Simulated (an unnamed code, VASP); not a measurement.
# One calculation of Hf4Br, two programs

```
Hf Br
1.0
     5.51935    0.00000    0.00000
     0.00000    5.51935    0.00000
     0.00000    0.00000    6.33159
Hf Br
4 1
Direct
  0.00000 0.00000 0.50000
  0.50000 0.50000 0.00000
  0.50000 0.50000 0.68594
  0.50000 0.50000 0.31406
  0.00000 0.00000 0.00000
```

Alike in both runs: task relaxation of cell and atoms; functional PBE; k mesh 4 × 4 × 4; occupations gaussian, width 0.1 eV; no spin polarisation.

|  | VASP | unnamed code |
| --- | --- | --- |
| version | VASP 6.6.1 | unnamed code |
| potentials or method | VASP PAW PBE potentials, release 64 (Hf_pv, Br), cutoff 600 eV | scalar-relativistic, plane waves, PAW |
| valence electrons in the cell | 47 | 111 |

```csv
,VASP,unnamed code,unnamed code less VASP
"gap on the k mesh at the Fermi level, each at its own relaxed structure (eV)",none,none,-
relaxed volume (Å³/atom),25.02,25.16,+0.142
relaxed length of the cell vector where the two differ most in proportion (Å),3.625,3.637,+0.0125
```

A gap of «none» marks a metal or a gap that the smearing closes. VASP's potentials hold 47 valence electrons a cell and the unnamed code's 111, so a difference there can come from the potentials and not from the codes.

Spin-orbit coupling is off throughout. Noted on VASP's run: the volume moved by over 15 %.

Run times:

- unnamed code: 10 min of wall time on 1 thread of an Intel Xeon at 2.5 GHz (Skylake/Cascade Lake), started by `dft run input.yaml --threads 1 --pin off --max-ram 2560MiB --backend cpu --events-out ev --progress --plain --runs-dir out`.

Each time is that of a single run on a shared host, so it is rough. The unnamed code's time covers its whole relaxation, of 22 steps. The unnamed code was a development build.
